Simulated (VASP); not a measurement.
Here is a VASP 6.6.1 calculation.

The input INCAR:

```
  PREC = Accurate
  ENCUT = 600
  EDIFF = 1E-6
  ISMEAR = 0
  SIGMA = 0.01
  LREAL = False
  LASPH = True
  NELM = 200
  ALGO = Normal
  ISIF = 2
  LWAVE = False
  LCHARG = False
  LNONCOLLINEAR = True
  MAGMOM = 0 0 0 0 0 0
  LORBIT = 11
  LSORBIT = True
  GGA_COMPAT = False
  LORBMOM = True
  GGA = PS
  NBANDS = 20
```

File KPOINTS:

```
Automatic mesh
0
Gamma
  6 6 6
```

The input POSCAR:

```
MgS
1.0
   -0.0244238373      2.8096564399      2.8096564399
    2.8096564399     -0.0244238373      2.8096564399
    2.8096564399      2.8096564399     -0.0244238373
Mg S
1 1
Direct
   -0.0008553674     -0.0008553674     -0.0008553674
    0.2508553674      0.2508553674      0.2508553674
```

Potentials or basis: VASP PAW PBE potentials, release 64 (Mg, S).

Launch:

```bash
$ cat potpaw_PBE.64/Mg/POTCAR potpaw_PBE.64/S/POTCAR > POTCAR
$ mpirun -np 1 vasp_ncl > vasp.out
```

Task: What does it give for the net moment?

Result: 0.00 μB per cell.

Task: What does it give for the pressure?

Result: 0.2 GPa.

Stress tensor (GPa, compression positive):
```
0.18 0.24 0.24
0.24 0.18 0.24
0.24 0.24 0.18
```

Caveat: the PAW data sets were made with another functional, which shifts forces and pressure a little.

The PBEsol single point with spin-orbit coupling behind this (2 atoms in its input) needed 1.7 min of wall time on one MPI rank of Intel Xeon (Emerald Rapids). The host was shared, so the time is rough.
